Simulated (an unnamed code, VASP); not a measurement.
## One calculation of Mg2Se, two programs

```
Mg Se
1.0
    -1.72033    1.72033    5.60674
     1.72033   -1.72033    5.60674
     1.72033    1.72033   -5.60674
Mg Se
2 1
Cartesian
  0.0000 0.0000 7.2001
  0.0000 0.0000 4.0134
  0.0000 0.0000 0.0000
```

Alike in both runs: functional PBE; k mesh 18 × 18 × 18; occupations gaussian, width 0.1 eV; no spin polarisation.

The unnamed code relaxed the structure, and its values are those at the end. VASP's run is a single point on that final structure, the one shown.

|  | VASP | unnamed code |
| --- | --- | --- |
| version | VASP 6.6.1 | unnamed code |
| potentials or method | VASP PAW PBE potentials, release 64 (Mg, Se) | scalar-relativistic, plane waves, PAW |
| plane-wave cutoff (eV) | 520 | 420 |
| valence electrons in the cell | 10 | 36 |

|  | VASP | unnamed code | unnamed code less VASP |
| --- | --- | --- | --- |
| gap on the k mesh at the Fermi level (eV) | none | none | - |
| pressure (GPa) | -0.1 | 0.0 | +0.11 |

A gap of «none» marks a metal or a gap that the smearing closes. VASP's potentials hold 10 valence electrons a cell and the unnamed code's 36, so a difference there can come from the potentials and not from the codes.

Run times:

|  | unnamed code | VASP |
| --- | --- | --- |
| wall time | 160 s | not given |
| run on | 1 thread | 1 core |
| processor | Arm Neoverse V1 | Intel Xeon Platinum 8488C (Sapphire Rapids) |
| launch command | `dft run input.yaml --threads 1 --pin off --max-ram 2560MiB --backend cpu --events-out ev --progress --plain --runs-dir out` | `mpirun -np 1 vasp_std > vasp.out` |

Each run was timed once on a shared host, so it is rough. The unnamed code's time covers its whole relaxation, of 4 steps. The unnamed code was a development build. These times show the scale of the cost.
